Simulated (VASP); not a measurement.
# Hf7SiO15 (a cell with a defect) in VASP: notebook, part 2 of 2

VASP 6.6.1. Earlier steps stand in the parts before.

### Step 3. Single point, PBE

File INCAR:

```
PREC = Accurate
ENCUT = 520
EDIFF = 1E-6
ISMEAR = -1
SIGMA = 0.01
LREAL = F
LASPH = T
NELM = 120
ALGO = Normal
ISIF = 2
LWAVE = F
LCHARG = T
GGA = PE
LELF = T
LVHAR = T
NBANDS = 99
NELECT = 162.0
GGA_COMPAT = F
```

File KPOINTS:

```
Automatic mesh
0
Gamma
  1 1 1
```

File POSCAR:

```
Hf7SiO15
1.0
    0.0000000000      5.0697034800      5.1017273300
    5.2943205200      0.0000000000      5.1017273300
    5.2943205200      5.0697034800      0.0000000000
Hf Si O
7 1 15
Direct
    0.2084171404      0.0206168562      0.0115746213
    0.2339073522      0.5022619405      0.9898902574
    0.7234300408      1.0308314909      0.5009391999
    0.1992575996      0.0292346198      0.4996392913
    0.7196127654      0.5053854745     -0.0104949612
    0.2350122742      0.5188316205      0.4588371815
    0.7238123707      0.9895845701      1.0127913646
    0.6849716170      0.4761086636      0.6010235158
    0.0218330404      0.3669923264      0.0357543513
    0.6491466071      0.7390612570      0.4004666535
    0.3969075522      0.4863272247      0.6609355783
    0.8715357717      1.0469446501      0.1474883232
    0.1865473097      0.3482143158      0.3308535620
    0.6916967765      0.8335791735      0.8548782907
    0.3318972041      0.6774744590      0.1076653874
    0.8247265996      0.2002535025      0.6004891015
    0.0784860379      0.8572962357      0.4379938727
    0.5860478300      0.3710097868      0.9065607673
    0.3822517740      0.0528283187      0.1431195836
    0.9003414114      0.4922420296      0.6584402869
    0.3556307756      0.0696534192      0.6681507967
    0.0698400653      0.8325358757      0.8539407867
    0.5826922372      0.3476303169      0.3302400513
```

Potentials or basis: VASP PAW PBE potentials, release 64 (Hf_pv, Si, O).

Run with:

```console
$ cat potpaw_PBE.64/Hf_pv/POTCAR potpaw_PBE.64/Si/POTCAR potpaw_PBE.64/O/POTCAR > POTCAR
$ mpirun -np 1 vasp_gam > vasp.out
```

OUTCAR:

```text
PREC = Accurate
   ENCUT = 520
   EDIFF = 1E-6
   ISMEAR = -1
   LREAL = F
   LASPH = T
   NELM = 120
   ISIF = 2
   GGA = PE
   NELECT = 162.0

 ion  position               nearest neighbor table
   1  0.208  0.021  0.012-  15 2.05  19 2.06  12 2.07  21 2.10   9 2.28  17 2.54  14 2.89  22 2.90
                             6 3.43   2 3.55   5 3.57   4 3.58   3 3.59   7 3.60   7 3.60   4 3.75
   2  0.234  0.502  0.990-   9 2.02  22 2.02  13 2.06  18 2.10  11 2.15  15 2.35  19 2.68   8 3.10
                             5 3.50   6 3.51   4 3.54   1 3.55   7 3.66   4 3.66   7 3.67   5 3.69
   3  0.723  0.031  0.501-  23 1.97  17 2.15  14 2.17  16 2.23  12 2.23  21 2.25   4 3.41   5 3.55
                             6 3.58   1 3.59   7 3.60   5 3.66   7 3.74   1 3.77   6 3.78   4 3.78
   4  0.199  0.029  0.500-  13 1.98  17 2.15  22 2.18  21 2.22  19 2.23  16 2.25  10 2.84   3 3.41
                             2 3.54   1 3.58   6 3.58   7 3.64   2 3.66   7 3.73   1 3.75   3 3.78
   5  0.720  0.505  0.990-   9 2.01  14 2.02  23 2.07  18 2.10  20 2.15  15 2.33  12 2.73   8 3.10
                             2 3.50   6 3.51   3 3.55   1 3.57   3 3.66   7 3.67   2 3.69   7 3.69
   6  0.235  0.519  0.459-  15 2.10  17 2.12  13 2.13  23 2.14  11 2.16  20 2.17  21 2.69   1 3.43
                             2 3.51   5 3.51   3 3.58   4 3.58   3 3.78   1 3.79   4 3.79   2 3.83
   7  0.724  0.990  0.013-  12 2.04  19 2.05  14 2.15  22 2.15  18 2.28  10 2.41  16 2.48   8 3.25
                             1 3.60   1 3.60   3 3.60   4 3.64   2 3.66   5 3.67   2 3.67   5 3.69
   8  0.685  0.476  0.601-  10 1.70  16 1.77  18 1.82  20 1.86  11 1.87   5 3.10   2 3.10   7 3.25

   9  0.022  0.367  0.036-   5 2.01   2 2.02   1 2.28
  10  0.649  0.739  0.400-   8 1.70   7 2.41   4 2.84
  11  0.397  0.486  0.661-   8 1.87   2 2.15   6 2.16
  12  0.872  0.047  0.147-   7 2.04   1 2.07   3 2.23   5 2.73
  13  0.187  0.348  0.331-   4 1.98   2 2.06   6 2.13
  14  0.692  0.834  0.855-   5 2.02   7 2.15   3 2.17   1 2.89
  15  0.332  0.677  0.108-   1 2.05   6 2.10   5 2.33   2 2.35
  16  0.825  0.200  0.600-   8 1.77   3 2.23   4 2.25   7 2.48
  17  0.078  0.857  0.438-   6 2.12   4 2.15   3 2.15   1 2.54
  18  0.586  0.371  0.907-   8 1.82   5 2.10   2 2.10   7 2.28
  19  0.382  0.053  0.143-   7 2.05   1 2.06   4 2.23   2 2.68
  20  0.900  0.492  0.658-   8 1.86   5 2.15   6 2.17
  21  0.356  0.070  0.668-   1 2.10   4 2.22   3 2.25   6 2.69
  22  0.070  0.833  0.854-   2 2.02   7 2.15   4 2.18   1 2.90
  23  0.583  0.348  0.330-   3 1.97   5 2.07   6 2.14

  LATTYP: Found a face centered orthorhombic cell.
 ALAT       =    10.1394069600
 B/A-ratio  =     1.0063167107
 C/A-ratio  =     1.0443057549

  Lattice vectors:

 A1 = (  -5.2943205200,   0.0000000000,  -5.1017273300)
 A2 = (  -5.2943205200,   5.0697034800,   0.0000000000)
 A3 = (   0.0000000000,   5.0697034800,  -5.1017273300)

Analysis of symmetry for initial positions (statically):
=====================================================================
 Subroutine PRICEL returns:
 Original cell was already a primitive cell.

 Routine SETGRP: Setting up the symmetry group for a
 face centered orthorhombic supercell.

 Subroutine GETGRP returns: Found  1 space group operations
 (whereof  1 operations were pure point group operations)
 out of a pool of  8 trial point group operations.

The static configuration has the point symmetry C_1 .

Analysis of symmetry for dynamics (positions and initial velocities):
=====================================================================
 Subroutine PRICEL returns:
 Original cell was already a primitive cell.

 Routine SETGRP: Setting up the symmetry group for a
 face centered orthorhombic supercell.

[... 98 lines left out ...]

 Found      1 irreducible k-points:

 Following reciprocal coordinates:
            Coordinates               Weight
  0.000000  0.000000  0.000000      1.000000
   k-points           NKPTS =      1   k-points in BZ     NKDIM =      1   number of bands    NBANDS=     99
   number of dos      NEDOS =    301   number of ions     NIONS =     23
   total plane-waves  NPLWV = 169344
   dimension x,y,z NGX =    54 NGY =   56 NGZ =   56
   dimension x,y,z NGXF=   108 NGYF=  112 NGZF=  112
   ions per type =               7   1  15
   NGX,Y,Z   is equivalent  to a cutoff of  12.48, 12.66, 12.70 a.u.
   NGXF,Y,Z  is equivalent  to a cutoff of  24.96, 25.32, 25.40 a.u.
 SYSTEM =  unknown system
   PREC   = accura    normal or accurate (medium, high low for compatibility)
   ISTART =      0    job   : 0-new  1-cont  2-samecut
   ICHARG =      2    charge: 1-file 2-atom 10-const
   ISPIN  =      1    spin polarized calculation?
   LNONCOLLINEAR =      F non collinear calculations
   LSORBIT =      F    spin-orbit coupling
   LASPH  =      T    aspherical Exc in radial PAW
   ENCUT  =  520.0 eV  38.22 Ry    6.18 a.u.  13.37 13.67 13.63*2*pi/ulx,y,z
   NELM   =    120;   NELMIN=  2; NELMDL= -5     # of ELM steps
   EDIFF  = 0.1E-05   stopping-criterion for ELM
   LREAL  =      F    real-space projection
[... 7 lines left out ...]
   TEBEG  =    0.0;   TEEND  =   0.0 temperature during run
   PSTRESS=    0.0 pullay stress
   NELECT =     162.0000    total number of electrons
   NUPDOWN=      -1.0000    fix difference up-down
   EMIN   =  10.00;   EMAX   =-10.00  energy-range for DOS
   EFERMI =   0.00;   METHOD = LEGACY
   ISMEAR =    -1;   SIGMA  =   0.01  broadening in eV -4-tet -1-fermi 0-gaus
   EFERMI_NEDOS =   21; number of points for ismear=-14 and -15
   IALGO  =     38    algorithm
   IMIX   =      4    mixing-type and parameters
     AMIX     =   0.40;   BMIX     =  1.00
     AMIX_MAG =   1.60;   BMIX_MAG =  1.00
  volume/ion in A,a.u.               =      11.91        80.35
  Fermi-wavevector in a.u.,A,eV,Ry     =   1.374252  2.596960 25.695549  1.888570
  Thomas-Fermi vector in A             =   2.499696
   LORBIT       =      0    0 simple, 1 ext, 2 COOP (PROOUT), +10 PAW based schemes
   GGA     = PE    functional components
   LHFCALC =     F    Hartree Fock is set to
   AEXX    =    0.0000 exact exchange contribution
   IVDW    =     0    specifies the selected vdW correction
   LEPSILON=     F    determine dielectric tensor
   LRPA    =     F    only Hartree local field effects (RPA)
 non-spin polarized calculation
  energy-cutoff  :      520.00
  volume of cell :      273.87
 maximum number of plane-waves:      3694
 NGX is ok and might be reduce to    54
   NGX = 27   NGY = 27   NGZ = 27

 number of electron     162.0000000 magnetization

 Free energy of the ion-electron system (eV)
  ---------------------------------------------------
  ext. energy  EPLUGINS =         0.00000000
  ---------------------------------------------------
  free energy    TOTEN  =      -234.19137221 eV

  energy without entropy =     -234.19137221  energy(sigma->0) =     -234.19137221

 E-fermi :   3.3765     XC(G=0): -11.0864

 val. band max:        3.1051219416   @ k =   0.0000   0.0000   0.0000
 cond. band min:       6.8304667494   @ k =   0.0000   0.0000   0.0000
 fundamental gap:      3.7253448078
 Fermi energy:         3.3765166755

 k-point     1 :       0.0000    0.0000    0.0000
  band No.  band energies     occupation
      1     -26.8645      2.00000
      2     -26.8181      2.00000
      3     -26.8162      2.00000
      4     -26.7589      2.00000
      5     -26.6682      2.00000
      6     -26.6623      2.00000
[... 85 lines left out ...]
     92       8.7708      0.00000
     93       8.8339      0.00000
 [bands above 93 left out]

------------------------ aborting loop because EDIFF is reached ----------------------------------------

  FORCE on cell =-STRESS in cart. coord.  units (eV):
  Direction    XX          YY          ZZ          XY          YZ          ZX
  --------------------------------------------------------------------------------------
  -------------------------------------------------------------------------------------
  Total      -32.3639415    -20.7660207    -22.8057216     -0.6067067      3.0180487      1.3705333
  in kB     -189.3354613   -121.4853295   -133.4179838     -3.5493544     17.6561820      8.0178911
  external PRESSURE =    -148.0795915 kB  Pullay stress =       0.0000000 kB

 VOLUME and BASIS-vectors are now :
 -----------------------------------------------------------------------------
  energy-cutoff  :      520.00
  volume of cell :      273.87
      direct lattice vectors                 reciprocal lattice vectors
     0.000000000  5.069703480  5.101727330    -0.094440825  0.098625097  0.098006022
     5.294320520  0.000000000  5.101727330     0.094440825 -0.098625097  0.098006022
     5.294320520  5.069703480  0.000000000     0.094440825  0.098625097 -0.098006022

 POSITION                                       TOTAL-FORCE (eV/Angst)
 -----------------------------------------------------------------------------------
      0.17043      1.11529      1.16847         0.039144      0.066762     -0.065225
      7.89993      6.20429      3.75574        -0.039053      0.050824     -0.012626
      2.81536      6.20719      3.84804         0.067903     -0.002143      0.105596
      2.80003      3.54320      1.16571         0.069166     -0.103709      0.002457
      7.91443      8.66472      6.24961        -0.033858      0.009411     -0.052519
      5.17609      3.51761      3.84591        -0.088956     -0.059032      0.063333
[... 15 lines left out ...]
      8.92875      4.68330      4.60368        -0.015006      0.001236     -0.016684
      3.58886      4.62830      4.74625        -0.041306     -0.001655     -0.030017
 -----------------------------------------------------------------------------------
    total drift:                                0.000248     -0.000288      0.000132

  FREE ENERGIE OF THE ION-ELECTRON SYSTEM (eV)
  ---------------------------------------------------
  free  energy   TOTEN  =      -234.1913722150 eV

  energy  without entropy=     -234.1913722150  energy(sigma->0) =     -234.19137221
```

It took 42 s on 1 thread of Intel Xeon 6975P-C (Granite Rapids), shared host; peak memory 0.4 GiB.

Results:

| Quantity | Value |
| --- | --- |
| Free energy | -234.1914 eV |
| Largest force | 0.155 eV/Å |

Forces in eV/Å, atoms in the order of the input:
```
Hf   0.039  0.067 -0.065
Hf  -0.039  0.051 -0.013
Hf   0.068 -0.002  0.106
Hf   0.069 -0.104  0.002
Hf  -0.034  0.009 -0.053
Hf  -0.089 -0.059  0.063
Hf   0.010 -0.010  0.007
Si  -0.015  0.029 -0.032
O   -0.007 -0.045  0.045
O    0.016 -0.100  0.099
O    0.063 -0.077 -0.097
O   -0.051 -0.021  0.006
O   -0.044  0.032  0.007
O   -0.015  0.016  0.003
O    0.052  0.015 -0.010
O   -0.129  0.058 -0.063
O    0.016 -0.003  0.003
O    0.119  0.038 -0.038
O   -0.050 -0.005  0.017
O    0.063  0.098  0.075
O    0.012  0.010 -0.017
O   -0.015  0.001 -0.017
O   -0.041 -0.002 -0.030
```

Caveat: the k points lie up to 1.06 Å⁻¹ apart; the cell carries a net charge on a neutralising background, which shifts energy and pressure; the cell is charged against a uniform background, so pressure and absolute levels hang on convention; spin-orbit coupling is left out, which moves the levels of the heavy elements.
